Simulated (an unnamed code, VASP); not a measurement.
**One calculation of ZnCd2S3, two programs**

```xyz
6
Lattice="4.8940 0.0000 0.0000 0.0000 4.8940 0.0000 0.0000 0.0000 5.5359" Properties=species:S:1:pos:R:3 pbc="T T T"
Zn    2.4470    2.4470    2.7679
Cd    0.0000    2.4470    0.0000
Cd    2.4470    0.0000    0.0000
S     0.0000    2.4470    2.7679
S     2.4470    0.0000    2.7679
S     0.0000    0.0000    2.7679
```

Alike in both runs: functional PBE; k mesh 4 × 4 × 2; occupations gaussian, width 0.1 eV; no spin polarisation.

The unnamed code relaxed the structure, and its values are those at the end. VASP's run is a single point on that final structure, the one shown.

|  | VASP | unnamed code |
| --- | --- | --- |
| version | VASP 6.6.1 | unnamed code |
| potentials or method | VASP PAW PBE potentials, release 64 (Zn, Cd, S) | scalar-relativistic, plane waves, PAW |
| plane-wave cutoff (eV) | 520 | 420 |
| valence electrons in the cell | 54 | 70 |

|  | VASP | unnamed code | unnamed code less VASP |
| --- | --- | --- | --- |
| gap on the k mesh at the Fermi level (eV) | none | none | - |
| pressure (GPa) | 0.3 | 0.2 | -0.08 |

A gap of «none» marks a metal or a gap that the smearing closes. VASP's potentials hold 54 valence electrons a cell and the unnamed code's 70, so a difference there can come from the potentials and not from the codes.

The k mesh is coarse, so the values compare programs but aren't converged.

Time and hardware:

|  | unnamed code | VASP |
| --- | --- | --- |
| wall time | 187 s | not given |
| run on | 1 thread | 1 core |
| processor | Intel Xeon at 2.5 GHz (Skylake/Cascade Lake) | AMD EPYC 9R45 (Zen 5) |
| launch command | `dft run input.yaml --threads 1 --pin off --max-ram 2560MiB --backend cpu --events-out ev --progress --plain --runs-dir out` | `mpirun -np 1 vasp_std > vasp.out` |

Each time is that of a single run on a host shared with other jobs, which can slow it. The unnamed code's time covers its whole relaxation, of 15 steps. The unnamed code was a development build.
